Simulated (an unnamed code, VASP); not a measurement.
**Ga in VASP and in the unnamed code**

```
Ga
1.0
     2.91653    0.00000    0.00000
    -1.45827    2.52579    0.00000
     0.00000    0.00000    7.82896
Ga
3
Direct
  0.66667 0.33333 0.67611
  0.66667 0.33333 0.32389
  0.00000 0.00000 0.00000
```

Alike in both runs: functional PBE; k mesh 18 × 18 × 6; occupations gaussian, width 0.1 eV; no spin polarisation.

The unnamed code relaxed the structure, and its values are those at the end. VASP's run is a single point on that final structure, the one shown.

```csv
,VASP,unnamed code
version,VASP 6.6.1,unnamed code
potentials or method,"VASP PAW PBE potentials, release 64 (Ga_d)","scalar-relativistic, plane waves, PAW"
plane-wave cutoff (eV),520,420
valence electrons in the cell,39,39
```

```tsv
	VASP	unnamed code	unnamed code less VASP
gap on the k mesh at the Fermi level (eV)	none	none	-
pressure (GPa)	0.1	0.0	-0.07
```

A gap of «none» marks a metal or a gap that the smearing closes. The functional is the same, so the differences come from potentials, cutoffs and numerics.

Time and hardware:

|  | VASP | unnamed code |
| --- | --- | --- |
| wall time | not given | 29 s |
| run on | 1 core | 1 thread |
| processor | Intel Xeon Platinum 8275CL (Skylake/Cascade Lake) | Intel Xeon Platinum 8559C (Emerald Rapids) |
| launch command | `mpirun -np 1 vasp_std > vasp.out` | `dft run input.yaml --threads 1 --pin off --max-ram 2560MiB --backend cpu --events-out ev --progress --plain --runs-dir out` |

Each run was timed once on a shared host, so it is rough. The unnamed code's time covers its whole relaxation, of 3 steps. The unnamed code was a development build. These times show the scale of the cost.
